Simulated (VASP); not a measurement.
# C18Se in VASP: notebook

C18Se is run at these levels: PBE; tasks: single point.

Everything below comes from runs of VASP 6.6.1. Logs are shortened: lines on timing, memory, paths and dates and some standing lists are left out, and cuts for length are marked.

**1. The cell of the first run**

The cell holds a slab with vacuum, 19 atoms: a = 7.398 Å, b = 7.398 Å, c = 13.000 Å, α = 90.00°, β = 90.00°, γ = 120.00°.

**2. Single point, PBE**

The input, INCAR:

```
PREC = Accurate
ENCUT = 520
EDIFF = 1E-7
ISMEAR = -1
SIGMA = 0.05
LREAL = Auto
LASPH = T
NELM = 100
ALGO = Normal
ISIF = 2
LWAVE = F
LCHARG = F
GGA = PE
NBANDS = 54
```

The input, KPOINTS:

```
Automatic mesh
0
Gamma
  2 2 1
```

The input, POSCAR:

```
C18Se
1.0
    7.3980000000      0.0000000000      0.0000000000
   -3.6990000000      6.4068560000      0.0000000000
    0.0000000000      0.0000000000     13.0000000000
C Se
18 1
Direct
   -0.0015473340     -0.0039893879      0.0690517860
    0.2190099353      0.1062953477      0.0724654781
   -0.0020821714      0.3257108693      0.0773394184
    0.2194673801      0.4390237163      0.0727572275
   -0.0020747049      0.6657676044      0.0773431782
    0.2194855116      0.7740340595      0.0727609681
    0.3298516562     -0.0057868680      0.0727541051
    0.5514005236      0.1024517246      0.0773422774
    0.3298298894      0.3292067362      0.0727598736
    0.5513889932      0.4424970096      0.0773485669
    0.3303073595      0.6619463635      0.0724708131
    0.5508682762      0.7722193418      0.0690612196
    0.6619015773     -0.0049911080      0.0711147596
    0.8874178640      0.1077652046      0.0711122307
    0.6600249141      0.3267896561      0.0954276932
    0.8892904782      0.4414249401      0.0954173651
    0.6619092945      0.6604566092      0.0711109615
    0.8874067888      0.7732054191      0.0711071962
    0.7746831682      0.3840709617      0.2497168816
```

Potentials or basis: VASP PAW PBE potentials, release 64 (C, Se).

On the command line:

```console
$ cat potpaw_PBE.64/C/POTCAR potpaw_PBE.64/Se/POTCAR > POTCAR
$ mpirun -np 1 vasp_std > vasp.out
```

OUTCAR:

```text
PREC = Accurate
   ENCUT = 520
   EDIFF = 1E-7
   ISMEAR = -1
   LREAL = Auto
   LASPH = T
   NELM = 100
   ISIF = 2
   GGA = PE

 ion  position               nearest neighbor table
   1  0.998  0.996  0.069-   2 1.41  14 1.43  18 1.43
   2  0.219  0.106  0.072-   1 1.41   9 1.43   7 1.43
   3  0.998  0.326  0.077-  14 1.40   4 1.42  16 1.46
   4  0.219  0.439  0.073-   9 1.41   3 1.42  11 1.43
   5  0.998  0.666  0.077-  18 1.40   6 1.42  16 1.46
   6  0.219  0.774  0.073-   7 1.41   5 1.42  11 1.43
   7  0.330  0.994  0.073-   6 1.41   8 1.42   2 1.43
   8  0.551  0.102  0.077-  13 1.40   7 1.42  15 1.46
   9  0.330  0.329  0.073-   4 1.41  10 1.42   2 1.43
  10  0.551  0.442  0.077-  17 1.40   9 1.42  15 1.46
  11  0.330  0.662  0.072-  12 1.41   6 1.43   4 1.43
  12  0.551  0.772  0.069-  11 1.41  13 1.43  17 1.43
  13  0.662  0.995  0.071-   8 1.40  12 1.43  14 1.44
  14  0.887  0.108  0.071-   3 1.40   1 1.43  13 1.44
  15  0.660  0.327  0.095-   8 1.46  10 1.46  16 1.47  19 2.14
  16  0.889  0.441  0.095-   5 1.46   3 1.46  15 1.47  19 2.14
  17  0.662  0.660  0.071-  10 1.40  12 1.43  18 1.44
  18  0.887  0.773  0.071-   5 1.40   1 1.43  17 1.44
  19  0.775  0.384  0.250-  15 2.14  16 2.14

  LATTYP: Found a hexagonal cell.
 ALAT       =     7.3980000000
 C/A-ratio  =     1.7572316842

  Lattice vectors:

 A1 = (   7.3980000000,   0.0000000000,   0.0000000000)
 A2 = (  -3.6990000000,   6.4068560000,   0.0000000000)
 A3 = (   0.0000000000,   0.0000000000,  13.0000000000)

Analysis of symmetry for initial positions (statically):
=====================================================================
 Subroutine PRICEL returns:
 Original cell was already a primitive cell.

 Routine SETGRP: Setting up the symmetry group for a
 hexagonal supercell.

 Subroutine GETGRP returns: Found  1 space group operations
 (whereof  1 operations were pure point group operations)
 out of a pool of 24 trial point group operations.

The static configuration has the point symmetry C_1 .

Analysis of symmetry for dynamics (positions and initial velocities):
=====================================================================
 Subroutine PRICEL returns:
 Original cell was already a primitive cell.

 Routine SETGRP: Setting up the symmetry group for a
 hexagonal supercell.

 Subroutine GETGRP returns: Found  1 space group operations
 (whereof  1 operations were pure point group operations)
 out of a pool of 24 trial point group operations.

The dynamic configuration has the point symmetry C_1 .

 Subroutine INISYM returns: Found  1 space group operations
 (whereof  1 operations are pure point group operations),
 and found     1 'primitive' translations

----------------------------------------------------------------------------------------

                                     Primitive cell

  volume of cell :     616.1730

  direct lattice vectors                    reciprocal lattice vectors
     7.398000000  0.000000000  0.000000000     0.135171668  0.078041398  0.000000000
    -3.699000000  6.406856000  0.000000000     0.000000000  0.156082796  0.000000000
     0.000000000  0.000000000 13.000000000     0.000000000  0.000000000  0.076923077

  length of vectors
     7.398000000  7.398000054 13.000000000     0.156082797  0.156082796  0.076923077

  position of ions in fractional coordinates (direct lattice)
     0.998452666  0.996010612  0.069051786
     0.219009935  0.106295348  0.072465478
     0.997917829  0.325710869  0.077339418
     0.219467380  0.439023716  0.072757227
     0.997925295  0.665767604  0.077343178
     0.219485512  0.774034060  0.072760968
[... 11 lines left out ...]
     0.887406789  0.773205419  0.071107196
     0.774683168  0.384070962  0.249716882

  ion indices of the primitive-cell ions
   primitive index   ion index
                 1           1
                 2           2
                 3           3
                 4           4
                 5           5
                 6           6
[... 11 lines left out ...]
                18          18
                19          19

----------------------------------------------------------------------------------------

 KPOINTS: Automatic mesh

Automatic generation of k-mesh.
 Grid dimensions read from file:
 generate k-points for:    2    2    1

 Generating k-lattice:

  Cartesian coordinates                     Fractional coordinates (reciprocal lattice)
     0.067585834  0.039020699  0.000000000     0.500000000 -0.000000000  0.000000000
     0.000000000  0.078041398  0.000000000     0.000000000  0.500000000  0.000000000
     0.000000000  0.000000000  0.076923077     0.000000000  0.000000000  1.000000000

  Length of vectors
     0.078041399  0.078041398  0.076923077

  Shift w.r.t. Gamma in fractional coordinates (k-lattice)
     0.000000000  0.000000000  0.000000000

 Subroutine IBZKPT returns following result:
 ===========================================

[... 36 lines left out ...]
   PSTRESS=    0.0 pullay stress
   NELECT =      78.0000    total number of electrons
   NUPDOWN=      -1.0000    fix difference up-down
   EMIN   =  10.00;   EMAX   =-10.00  energy-range for DOS
   EFERMI =   0.00;   METHOD = LEGACY
   ISMEAR =    -1;   SIGMA  =   0.05  broadening in eV -4-tet -1-fermi 0-gaus
   EFERMI_NEDOS =   21; number of points for ismear=-14 and -15
   IALGO  =     38    algorithm
   IMIX   =      4    mixing-type and parameters
     AMIX     =   0.40;   BMIX     =  1.00
     AMIX_MAG =   1.60;   BMIX_MAG =  1.00
  volume/ion in A,a.u.               =      32.43       218.85
  Fermi-wavevector in a.u.,A,eV,Ry     =   0.822001  1.553356  9.193253  0.675685
  Thomas-Fermi vector in A             =   1.933259
   LORBIT       =      0    0 simple, 1 ext, 2 COOP (PROOUT), +10 PAW based schemes
   GGA     = PE    functional components
   LHFCALC =     F    Hartree Fock is set to
   AEXX    =    0.0000 exact exchange contribution
   IVDW    =     0    specifies the selected vdW correction
   LEPSILON=     F    determine dielectric tensor
   LRPA    =     F    only Hartree local field effects (RPA)
 non-spin polarized calculation
  energy-cutoff  :      520.00
  volume of cell :      616.17
 maximum number of plane-waves:     16651
 NGX is ok and might be reduce to    56

 number of electron      77.9999998 magnetization

 Free energy of the ion-electron system (eV)
  ---------------------------------------------------
  ext. energy  EPLUGINS =         0.00000000
  ---------------------------------------------------
  free energy    TOTEN  =      -166.91917564 eV

  energy without entropy =     -166.90766913  energy(sigma->0) =     -166.91342239

 E-fermi :  -1.8159     XC(G=0):  -3.8441

 val. band max:       -1.9532949636   @ k =   0.0000   0.0000   0.0000
 cond. band min:      -1.6776702611   @ k =   0.0000   0.0000   0.0000
 fundamental gap:      0.2756247025
 Fermi energy:        -1.8159150761

 k-point     1 :       0.0000    0.0000    0.0000
  band No.  band energies     occupation
      1     -21.5229      2.00000
      2     -19.3880      2.00000
      3     -18.8966      2.00000
      4     -18.8930      2.00000
      5     -18.8561      2.00000
      6     -18.7854      2.00000
[... 43 lines left out ...]
     50       3.0900      0.00000
     51       3.5270      0.00000

 k-point     2 :       0.5000    0.0000    0.0000
  band No.  band energies     occupation
      1     -20.9772      2.00000
      2     -20.7698      2.00000
      3     -19.6019      2.00000
      4     -19.5136      2.00000
      5     -17.3520      2.00000
      6     -17.0984      2.00000
[... 43 lines left out ...]
     50       3.9863      0.00000
     51       4.0909      0.00000

 k-point     3 :       0.0000    0.5000    0.0000
  band No.  band energies     occupation
      1     -21.0036      2.00000
      2     -20.7353      2.00000
      3     -19.6608      2.00000
      4     -19.4472      2.00000
      5     -17.4614      2.00000
      6     -17.0122      2.00000
[... 43 lines left out ...]
     50       3.9358      0.00000
     51       3.9421      0.00000

 k-point     4 :       0.5000    0.5000    0.0000
  band No.  band energies     occupation
      1     -21.0036      2.00000
      2     -20.7352      2.00000
      3     -19.6608      2.00000
      4     -19.4472      2.00000
      5     -17.4613      2.00000
      6     -17.0121      2.00000
[... 43 lines left out ...]
     50       3.9358      0.00000
     51       3.9420      0.00000
 [bands above 51 left out]

------------------------ aborting loop because EDIFF is reached ----------------------------------------

  FORCE on cell =-STRESS in cart. coord.  units (eV):
  Direction    XX          YY          ZZ          XY          YZ          ZX
  --------------------------------------------------------------------------------------
  -------------------------------------------------------------------------------------
  Total        3.4692082      2.6383545     -0.0299465      0.7411580      0.0049895      0.0060054
  in kB        9.0206597      6.8602680     -0.0778672      1.9271642      0.0129738      0.0156153
  external PRESSURE =       5.2676869 kB  Pullay stress =       0.0000000 kB

 VOLUME and BASIS-vectors are now :
 -----------------------------------------------------------------------------
  energy-cutoff  :      520.00
  volume of cell :      616.17
      direct lattice vectors                 reciprocal lattice vectors
     7.398000000  0.000000000  0.000000000     0.135171668  0.078041398  0.000000000
    -3.699000000  6.406856000  0.000000000     0.000000000  0.156082796  0.000000000
     0.000000000  0.000000000 13.000000000     0.000000000  0.000000000  0.076923077

 POSITION                                       TOTAL-FORCE (eV/Angst)
 -----------------------------------------------------------------------------------
      3.70231      6.38130      0.89767        -0.004162     -0.003693     -0.006880
      1.22705      0.68102      0.94205         0.004592      0.006482     -0.000974
      6.17779      2.08678      1.00541         0.006661      0.009718     -0.003054
     -0.00033      2.81276      0.94584        -0.001561      0.003205     -0.000614
      4.91998      4.26548      1.00546         0.008498     -0.001024     -0.006072
     -1.23940      4.95912      0.94589         0.001333     -0.008477      0.001131
[... 11 lines left out ...]
      3.70495      4.95382      0.92439        -0.012547      0.004459     -0.000651
      4.31043      2.46069      3.24632         0.002193     -0.007335      0.030011
 -----------------------------------------------------------------------------------
    total drift:                                0.016991      0.003598      0.007894

  FREE ENERGIE OF THE ION-ELECTRON SYSTEM (eV)
  ---------------------------------------------------
  free  energy   TOTEN  =      -166.9191756384 eV

  energy  without entropy=     -166.9076691346  energy(sigma->0) =     -166.91342239
```

Run time: 6.5 min. Hardware: 1 thread of Intel Xeon Platinum 8375C at 2.90GHz (Ice Lake), shared host; peak memory 0.62 GiB.

What came out:

```
Free energy            : -166.9192 eV
Largest force          : 0.031 eV/Å
Band gap on the k mesh : 0.28 eV
```

Forces in eV/Å, atoms in the order of the input:
```
C   -0.004 -0.004 -0.007
C    0.005  0.006 -0.001
C    0.007  0.010 -0.003
C   -0.002  0.003 -0.001
C    0.008 -0.001 -0.006
C    0.001 -0.008  0.001
C   -0.005  0.006 -0.001
C   -0.006  0.010 -0.004
C   -0.002 -0.004  0.005
C    0.002  0.000 -0.007
C   -0.008 -0.010  0.005
C    0.008 -0.005 -0.008
C    0.018  0.003 -0.001
C   -0.005 -0.010 -0.001
C   -0.003 -0.005 -0.001
C    0.006  0.003  0.002
C   -0.011  0.008 -0.001
C   -0.013  0.004 -0.001
Se   0.002 -0.007  0.030
```

Caveat: the k points lie up to 0.49 Å⁻¹ apart; there is no dipole correction, which matters where the two faces differ.

**3. Single point, PBE**

The input, INCAR:

```
PREC     = Accurate       # precision mode
ENCUT    = 520            # plane-wave cutoff, eV
EDIFF    = 1E-6           # SCF threshold, eV
ISMEAR   = -1             # smearing method
SIGMA    = 0.05           # smearing width, eV
LREAL    = Auto         
LASPH    = T              # aspherical terms in the spheres
NELM     = 80             # most SCF steps
ALGO     = Normal         # electronic algorithm
ISIF     = 2              # what is computed and relaxed
LWAVE    = F              # write WAVECAR
LCHARG   = T              # write CHGCAR
GGA      = PE             # functional
LELF     = T              # ELF
LVHAR    = T            
NBANDS   = 54             # bands
```

The input, KPOINTS:

```
regular mesh
0
Gamma
  2 2 1
```

The input, POSCAR:

```
C18Se
1.0
    7.3980000000      0.0000000000      0.0000000000
   -3.6990000000      6.4068560000      0.0000000000
    0.0000000000      0.0000000000     13.0000000000
C Se
18 1
Direct
   -0.0015472419     -0.0039893202      0.0690517692
    0.2190099350      0.1062953499      0.0724654615
   -0.0020820877      0.3257109259      0.0773393846
    0.2194674077      0.4390237583      0.0727572308
   -0.0020747134      0.6657675777      0.0773431538
    0.2194855536      0.7740340972      0.0727610000
    0.3298516034     -0.0057869258      0.0727540769
    0.5514004693      0.1024516549      0.0773423077
    0.3298299039      0.3292067123      0.0727598462
    0.5513889777      0.4424970688      0.0773485385
    0.3303073237      0.6619463587      0.0724708462
    0.5508682447      0.7722193226      0.0690612308
    0.6619016046     -0.0049910596      0.0711147692
    0.8874178706      0.1077651815      0.0711122308
    0.6600248422      0.3267896141      0.0954276923
    0.8892904621      0.4414249360      0.0954173846
    0.6619092691      0.6604565484      0.0711109231
    0.8874068631      0.7732054537      0.0711072308
    0.7746831965      0.3840709078      0.2497168462
```

Potentials or basis: VASP PAW PBE potentials, release 64 (C, Se).

On the command line:

```console
$ cat potpaw_PBE.64/C/POTCAR potpaw_PBE.64/Se/POTCAR > POTCAR
$ mpirun -np 1 vasp_std > vasp.out
```

Run time: 7.5 min. Hardware: 1 thread of Intel Xeon Platinum 8375C at 2.90GHz (Ice Lake), shared host; peak memory 0.62 GiB.

It converged, with:

- Free energy: -166.9192 eV
- Largest force: 0.031 eV/Å
- Band gap on the k mesh: 0.28 eV

Forces on the atoms (eV/Å):
```
C   -0.004 -0.004 -0.007
C    0.005  0.006 -0.001
C    0.007  0.010 -0.003
C   -0.002  0.003 -0.001
C    0.008 -0.001 -0.006
C    0.001 -0.008  0.001
C   -0.005  0.006 -0.001
C   -0.006  0.010 -0.004
C   -0.002 -0.004  0.005
C    0.002  0.000 -0.007
C   -0.008 -0.010  0.005
C    0.008 -0.005 -0.008
C    0.018  0.003 -0.001
C   -0.005 -0.010 -0.001
C   -0.003 -0.005 -0.001
C    0.006  0.003  0.002
C   -0.011  0.008 -0.001
C   -0.013  0.004 -0.001
Se   0.002 -0.007  0.030
```

Levels at points of the mesh, in eV from the valence-band top:
```csv
k point,band 35,band 36,band 37,band 38,band 39,band 40,band 41,band 42,band 43,band 44
"(0.00, 0.00, 0.00)",-3.01,-1.68,-0.95,-0.83,0.00,0.28,0.78,2.06,3.56,4.07
"(0.50, 0.00, 0.00)",-2.57,-2.55,-2.35,-0.82,-0.51,0.48,2.20,2.43,2.65,2.80
"(0.00, 0.50, 0.00)",-2.63,-2.52,-2.29,-0.84,-0.82,0.99,1.92,2.53,2.59,2.63
"(0.50, 0.50, 0.00)",-2.63,-2.52,-2.29,-0.84,-0.82,0.99,1.92,2.53,2.59,2.63
```

Caveat: the k points lie up to 0.49 Å⁻¹ apart; there is no dipole correction, which matters where the two faces differ.

**4. Single point, PBE**

The input, INCAR:

```
SYSTEM = C18Se
PREC = Accurate ; ENCUT = 520
EDIFF = 1E-6 ; ISMEAR = -1
SIGMA = 0.05 ; LREAL = Auto
LASPH = .True. ; NELM = 80
ALGO = Normal ; ISIF = 2
LWAVE = .False. ; LCHARG = .True.
GGA = PE ; LELF = .True.
LVHAR = .True. ; NBANDS = 54
```

The input, KPOINTS:

```
regular mesh
0
Gamma
  2 2 1
  0 0 0
```

The input, POSCAR:

```
C18Se
1.0
    7.3980000000      0.0000000000      0.0000000000
   -3.6990000000      6.4068560000      0.0000000000
    0.0000000000      0.0000000000     13.0000000000
C Se
18 1
Direct
   -0.0018924504     -0.0039214242      0.0692927692
    0.2187472566      0.1063704257      0.0722285385
   -0.0026795170      0.3259313148      0.0786557692
    0.2189058081      0.4391706322      0.0733206154
   -0.0026982752      0.6654182644      0.0775288462
    0.2189708684      0.7738138644      0.0731189231
    0.3293128572     -0.0060222986      0.0724572308
    0.5508047560      0.1021669599      0.0768728462
    0.3292512223      0.3293437530      0.0721441538
    0.5508128432      0.4426751592      0.0756759231
    0.3300208951      0.6620028607      0.0727840000
    0.5505712973      0.7723145331      0.0690100000
    0.6616449546     -0.0050207153      0.0714769231
    0.8870792960      0.1078614846      0.0720537692
    0.6590156022      0.3267011152      0.0944209231
    0.8880900365      0.4412357637      0.0954080000
    0.6616455156      0.6606608608      0.0700990769
    0.8870780397      0.7732263688      0.0707218462
    0.7588558446      0.3793142846      0.2497494615
```

On the command line:

```console
$ cat potpaw_PBE.64/C/POTCAR potpaw_PBE.64/Se/POTCAR > POTCAR
$ mpirun -np 1 vasp_std > vasp.out
```

Run time: 7.6 min. Hardware: 1 thread of Intel Xeon Platinum 8375C at 2.90GHz (Ice Lake), shared host; peak memory 0.61 GiB.

The run converged. Its results:

- Free energy: -166.9099 eV
- Largest force: 0.161 eV/Å
- Band gap on the k mesh: 0.27 eV

Forces in eV/Å, atoms in the order of the input:
```
C   -0.013 -0.012 -0.009
C   -0.008  0.003 -0.007
C   -0.011 -0.005 -0.019
C   -0.010 -0.007 -0.005
C   -0.004 -0.001  0.022
C   -0.004 -0.016  0.001
C   -0.010  0.009 -0.014
C   -0.005  0.004 -0.021
C   -0.003 -0.009  0.001
C   -0.010  0.000  0.017
C   -0.024 -0.007  0.006
C    0.000 -0.017 -0.012
C   -0.015  0.009 -0.028
C   -0.004 -0.005 -0.026
C   -0.008 -0.007  0.009
C    0.009  0.004  0.040
C   -0.011 -0.003  0.015
C   -0.020  0.007  0.017
Se   0.151  0.052  0.011
```

Levels at points of the mesh, in eV from the valence-band top:
| k point | band 35 | band 36 | band 37 | band 38 | band 39 | band 40 | band 41 | band 42 | band 43 | band 44 |
| --- | --- | --- | --- | --- | --- | --- | --- | --- | --- | --- |
| (0.00, 0.00, 0.00) | -3.01 | -1.65 | -0.95 | -0.82 | 0.00 | 0.27 | 0.76 | 2.03 | 3.56 | 4.08 |
| (0.50, 0.00, 0.00) | -2.58 | -2.55 | -2.36 | -0.81 | -0.50 | 0.47 | 2.20 | 2.43 | 2.65 | 2.80 |
| (0.00, 0.50, 0.00) | -2.64 | -2.52 | -2.29 | -0.83 | -0.80 | 0.97 | 1.92 | 2.53 | 2.58 | 2.63 |
| (0.50, 0.50, 0.00) | -2.64 | -2.52 | -2.29 | -0.83 | -0.80 | 0.97 | 1.92 | 2.53 | 2.58 | 2.63 |

Caveat: the k points lie up to 0.49 Å⁻¹ apart; there is no dipole correction, which matters where the two faces differ.
